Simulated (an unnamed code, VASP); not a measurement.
# One calculation of Pt, two programs

```xyz
1
Lattice="-1.5506 1.5506 1.5506 1.5506 -1.5506 1.5506 1.5506 1.5506 -1.5506" Properties=species:S:1:pos:R:3 pbc="T T T"
Pt    0.0000    0.0000    0.0000
```

Alike in both runs: task single point; functional LDA; k mesh 20 × 20 × 20; occupations gaussian, width 0.15 eV; no spin polarisation.

|  | VASP | unnamed code |
| --- | --- | --- |
| version | VASP 6.6.1 | unnamed code |
| potentials or method | VASP PAW LDA potentials, release 64 (Pt), cutoff 520 eV | scalar-relativistic, plane waves, PAW |
| valence electrons in the cell | 10 | 18 |

|  | VASP | unnamed code | unnamed code less VASP |
| --- | --- | --- | --- |
| gap on the k mesh at the Fermi level (eV) | none | none | - |
| pressure (GPa) | 0.8 | 0.0 | -0.75 |

LDA's correlation is that of Perdew and Zunger in VASP and of Perdew and Wang (1992) in the unnamed code. A gap of «none» marks a metal or a gap that the smearing closes. VASP's potentials hold 10 valence electrons a cell and the unnamed code's 18, so a difference there can come from the potentials and not from the codes.

Spin-orbit coupling is off throughout.

How long it took:

- unnamed code: 4.7 s of wall time on 1 thread of an Arm Neoverse N1, started by `dft run input.yaml --threads 1 --pin off --max-ram 2048MiB --backend cpu --events-out ev --progress --plain --runs-dir out`.

Each time is that of a single run on a shared host, so it is rough. A run may also have computed things that aren't shown. The unnamed code was a development build.
